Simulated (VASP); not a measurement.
OsBrCl, 3 atoms in the cell. The cell holds a slab with vacuum, 3 atoms: a = 3.716 Å, b = 3.716 Å, c = 29.906 Å, α = 90.00°, β = 90.00°, γ = 120.00°. 

```yaml
Program: VASP 6.6.1
Task: single point
Functional: PBE
Potentials_or_basis: VASP PAW PBE potentials, release 64 (Os, Cl, Br)
Cutoff: 520 eV
k_mesh: 12 × 12 × 1
Occupations: fermi-dirac, width 0.02 eV
Spin: no spin polarisation
Dipole_correction: yes
Further_INCAR_settings: ALGO = Normal; EDIFF = 1e-06; NBANDS = 18
```

Potentials or basis: VASP PAW PBE potentials, release 64 (Os, Cl, Br).

Command:

```sh
$ cat potpaw_PBE.64/Os/POTCAR potpaw_PBE.64/Cl/POTCAR potpaw_PBE.64/Br/POTCAR > POTCAR
$ mpirun -np 1 vasp_std > vasp.out
```

Hardware: 1 thread of Intel(R) Xeon(R) 6975P-C (Granite Rapids), on a shared host.

**Question.** Estimate the wall time of this run.

**Answer.** Run time: 2 min on 1 thread of Intel(R) Xeon(R) 6975P-C (Granite Rapids), on a shared host, peak memory 0.52 GiB. Counts: scf iterations 23, k points 19.
